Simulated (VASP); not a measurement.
## TiSi18N24 (a cell with a defect): single point with PBE

The system is TiSi18N24 (a cell with a defect).

```
Si N Ti
1.0
     7.66339    0.00000    0.00000
    -3.83169    6.63669    0.00000
     0.00000    0.00000    8.77842
Si N Ti
18 24 1
Direct
  0.22956 0.82339 0.24847
  0.40560 0.23065 0.08226
  0.82311 0.59182 0.08263
  0.17555 0.40671 0.24835
  0.59226 0.76908 0.24871
  0.76723 0.17470 0.08253
  0.23490 0.82600 0.58727
  0.40868 0.23536 0.41403
  0.82533 0.58983 0.41457
  0.17268 0.40914 0.58711
  0.58932 0.76359 0.58767
  0.76310 0.17294 0.41440
  0.23077 0.82423 0.91916
  0.40575 0.22986 0.75298
  0.82247 0.59224 0.75334
  0.17487 0.40710 0.91907
  0.59240 0.76827 0.91944
  0.76844 0.17555 0.75322
  0.33277 0.66668 0.25567
  0.66501 0.33214 0.08328
  0.96804 0.66479 0.25002
  0.29756 0.96936 0.08488
  0.66954 0.70006 0.08528
  0.33214 0.30244 0.24969
  0.02982 0.32995 0.08479
  0.69641 0.02953 0.25010
  0.33253 0.66661 0.58188
  0.66546 0.33233 0.41971
  0.96856 0.68484 0.58315
  0.28147 0.96972 0.41872
  0.68503 0.71530 0.41934
  0.31301 0.28367 0.58237
  0.02944 0.31407 0.41856
  0.71644 0.02923 0.58299
  0.33299 0.66679 0.91841
  0.66525 0.33227 0.74599
  0.96818 0.66901 0.91692
  0.30162 0.96939 0.75158
  0.66585 0.69648 0.75199
  0.32842 0.29883 0.91640
  0.02997 0.33415 0.75167
  0.70052 0.02959 0.91680
  0.99899 0.99948 0.50090
```

* Program: VASP 6.6.1
* Task: single point
* Functional: PBE
* Potentials or basis: VASP PAW PBE potentials, release 64 (Si, N, Ti_sv)
* Cutoff: 520 eV
* k mesh: 1 × 1 × 1, shifted
* Occupations: fermi-dirac, width 0.01 eV
* Spin: no spin polarisation

* Largest force: 0.022 eV/Å

Forces on the atoms (eV/Å):
```
Si   0.003  0.011  0.002
Si   0.001 -0.006  0.003
Si  -0.008  0.002  0.003
Si  -0.006 -0.007  0.000
Si   0.008 -0.001  0.000
Si   0.005  0.004  0.003
Si  -0.020 -0.003 -0.001
Si  -0.005 -0.021  0.000
Si  -0.015  0.012  0.003
Si   0.015 -0.015  0.001
Si   0.005  0.018 -0.004
Si   0.017  0.003  0.005
Si  -0.003 -0.005 -0.005
Si  -0.006  0.003  0.000
Si   0.006  0.002  0.001
Si   0.010 -0.001 -0.006
Si  -0.003  0.010 -0.008
Si  -0.002 -0.007  0.000
N   -0.003  0.000  0.007
N    0.002 -0.001  0.004
N    0.001 -0.006  0.002
N   -0.006  0.005  0.006
N    0.012  0.000  0.007
N    0.004  0.010  0.003
N   -0.004 -0.008  0.006
N   -0.007 -0.002  0.002
N    0.001  0.002  0.005
N    0.001  0.001 -0.001
N    0.006 -0.012  0.005
N    0.013  0.001 -0.013
N   -0.006 -0.012 -0.010
N    0.004  0.012  0.009
N   -0.006  0.014 -0.010
N   -0.009 -0.003  0.004
N   -0.002  0.000 -0.007
N    0.000 -0.001 -0.006
N    0.006  0.008 -0.008
N    0.007  0.001 -0.003
N   -0.006 -0.009 -0.004
N   -0.011  0.001 -0.004
N   -0.002  0.006 -0.004
N    0.003 -0.008 -0.003
Ti   0.001 -0.002  0.016
```

Levels at points of the mesh, in eV from the Fermi level:
```csv
k point,band 97,band 98,band 99,band 100,band 101,band 102,band 103,band 104,band 105,band 106
"(0.25, 0.25, 0.25)",-2.72,-2.48,-2.40,-2.28,0.00,0.00,0.36,1.70,1.81,2.90
```

Run time: 11 min on 1 thread of Intel Xeon 8259CL, on a shared host, peak memory 0.56 GiB.

Caveat: the cell carries a net charge on a neutralising background, which shifts energy and pressure; the cell is charged against a uniform background, so pressure and absolute levels hang on convention.
